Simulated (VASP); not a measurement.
Cu, 2 atoms in the cell. Symmetry: Cmcm, No. 63, orthorhombic system. Conventional cell: a = 4.167 Å, b = 2.764 Å, c = 4.167 Å, α = 90.00°, β = 90.00°, γ = 90.00°. Within 3.2 Å of Cu (site symmetry m2m) lie 14 Cu at 2.39 to 2.95 Å.  This cell differs from its parent crystal: atoms displaced along a vibrational mode.

| Item | Value |
| --- | --- |
| Program | VASP 6.6.1 |
| Task | single point |
| Functional | PBE |
| Potentials or basis | VASP PAW PBE potentials, release 64 (Cu) |
| Cutoff | 520 eV |
| k mesh | 20 × 20 × 12 |
| Occupations | gaussian, width 0.15 eV |
| Spin | no spin polarisation |
| Dipole correction | no |
| Further INCAR settings | ALGO = Fast; EDIFF = 1e-07; NBANDS = 18 |

Potentials or basis: VASP PAW PBE potentials, release 64 (Cu).

The run is started by

```console
$ cat potpaw_PBE.64/Cu/POTCAR > POTCAR
$ mpirun -np 1 vasp_std > vasp.out
```

Hardware: 1 thread of Intel Xeon 8259CL, with other jobs on the host.

Question: Estimate the wall time of this run.

Answer: Run time: 8.8 min on 1 thread of Intel Xeon 8259CL, on a shared host, peak memory 0.37 GiB. Counts: scf iterations 17, k points 777.
